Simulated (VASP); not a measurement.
LaPSe4:

```
La P Se
1.0
     0.00000    4.21941    4.21941
     4.21941    0.00000    4.21941
     4.21941    4.21941    0.00000
La P Se
1 1 4
Cartesian
  2.1097 2.1097 2.1097
  0.0000 0.0000 0.0000
  5.2776 3.1612 3.1612
  5.2776 5.2776 5.2776
  3.1612 5.2776 3.1612
  3.1612 3.1612 5.2776
```

The cell was generated, and may not be a known phase.

- Program: VASP 6.6.1
- Task: relaxation of cell and atoms
- Functional: PBE
- Potentials or basis: VASP PAW PBE potentials, release 64 (La, P, Se)
- Cutoff: 500 eV
- k mesh: 3 × 3 × 3
- Occupations: gaussian, width 0.15 eV
- Spin: no spin polarisation

At the start: pressure -5.7 GPa; volume 25.04 Å³/atom.

Question: How do energy, volume and symmetry change on relaxing?

Answer: Over 5 steps the energy falls by 54.9 meV/atom and the volume is 22.37 Å³/atom (-10.7 %); space group F-43m (No. 216, to 0.1 Å) before and after.

Step by step:
| step | energy change (eV) | largest force (eV/Å) | pressure (GPa) | volume (Å³) |
| --- | --- | --- | --- | --- |
| 1 | 0.0000 | 0.2637 | -5.69 | 150.24 |
| 2 | -0.3197 | 0.1058 | 1.12 | 131.71 |
| 3 | -0.3268 | 0.1352 | 0.08 | 133.83 |
| 4 | -0.3267 | 0.1394 | -0.07 | 134.15 |
| 5 | -0.3291 | 0.0583 | -0.08 | 134.22 |

Final structure:
```
La P Se
1.0
     0.00000    4.06378    4.06378
     4.06378    0.00000    4.06378
     4.06378    4.06378    0.00000
La P Se
1 1 4
Cartesian
  2.0319 2.0319 2.0319
  4.0638 0.0000 4.0638
  5.0927 3.0348 3.0348
  5.0927 5.0927 5.0927
  3.0348 5.0927 3.0348
  3.0348 3.0348 5.0927
```

Caveat: the k points lie up to 0.45 Å⁻¹ apart in the final cell, too coarse for converged energies and pressures of a metal; the relaxation stopped at a loose force limit of 0.08 eV/Å, so its end isn't a converged minimum.

Run time: the PBE cell relaxation behind this (6 atoms in its input) needed 2.2 min of wall time on one MPI rank of Intel Xeon 8481C. Launch command: `mpirun -np 1 vasp_std > vasp.out`. The host was shared with other jobs.
